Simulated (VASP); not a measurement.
TaTi:

```
Ti Ta
1.0
     1.63288   -2.29749    0.00000
     1.63288    2.29749    0.00000
     0.00000    0.00000    4.68413
Ti Ta
1 1
Direct
  0.50000 0.50000 0.50000
  0.00000 0.00000 0.00000
```

* Program: VASP 6.6.1
* Task: relaxation of cell and atoms
* Functional: PBEsol
* Potentials or basis: VASP PAW PBE potentials, release 64 (Ti_sv, Ta_pv)
* Cutoff: 500 eV
* k mesh: 8 × 8 × 5
* Occupations: fermi-dirac, width 0.1 eV
* Spin: no spin polarisation

At the start: pressure -4.5 GPa; volume 17.57 Å³/atom.

Question: How do energy, volume and symmetry change on relaxing?

Answer: Over 6 steps the energy falls by 8.5 meV/atom and the volume is 17.03 Å³/atom (-3.1 %); space group Cmmm (No. 65, to 0.1 Å) before and after.

The path:
```tsv
step	energy change (eV)	largest force (eV/Å)	pressure (GPa)	volume (Å³)
1	0.0000	0.0000	-4.54	35.15
2	0.0148	0.0000	7.25	32.67
3	-0.0157	0.0000	0.02	34.09
4	-0.0157	0.0000	0.12	34.07
5	-0.0167	0.0000	0.08	34.06
6	-0.0170	0.0000	0.07	34.05
```

Final structure:
```xyz
2
Lattice="1.6206 -2.2894 0.0000 1.6206 2.2894 0.0000 0.0000 0.0000 4.5891" Properties=species:S:1:pos:R:3 pbc="T T T"
Ti    1.6206    0.0000    2.2946
Ta    0.0000    0.0000    0.0000
```

Caveat: the PAW data sets were made with another functional, which shifts forces and pressure a little.

Timing: the PBEsol cell relaxation behind this (2 atoms in its input) took 1.8 min of wall time on one MPI rank of Intel Xeon (Emerald Rapids). The command was `mpirun -np 1 vasp_std > vasp.out`. The host was shared, so the time is rough.
